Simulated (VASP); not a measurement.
HfN:

```
Hf N
1.0
     0.00000    2.25600    2.25600
     2.25600    0.00000    2.25600
     2.25600    2.25600    0.00000
Hf N
1 1
Cartesian
  0.0000 0.0000 0.0000
  2.2560 2.2560 2.2560
```

Base run:

| Quantity | Value |
| --- | --- |
| Program | VASP 6.6.1 |
| Functional | PBE |
| Potentials or basis | VASP PAW PBE potentials, release 64 (Hf_pv, N) |
| Cutoff | 600 eV |
| k mesh | 7 × 7 × 7 |
| Occupations | methfessel-paxton, width 0.1 eV |
| Spin | no spin polarisation |

Its results: band gap on the k mesh zero (an odd number of electrons rules out a gap without spin polarisation); pressure 4.3 GPa.

Question: The run is repeated on the same cell with these changes: k mesh from 7 × 7 × 7 to 3 × 3 × 3. What comes out?

Answer: Band gap on the k mesh zero (an odd number of electrons rules out a gap without spin polarisation); pressure 6.2 GPa.

Caveats: some runs use coarse meshes; spin-orbit coupling is left out, which moves the levels of the heavy elements; an odd number of electrons without spin polarisation forces a metal; a magnetic or distorted state may lie lower; the cell stands under pressure (at least some runs).

Run times: of two timed runs behind this (PBE single point; inputs of 2 atoms), the shorter needed 4.2 s of wall time and the longer 8.6 s, on one MPI rank of AMD EPYC 7R43 (Zen 3). Launch command: `mpirun -np 1 vasp_std > vasp.out`. The hosts were shared with other jobs, which can slow a run.
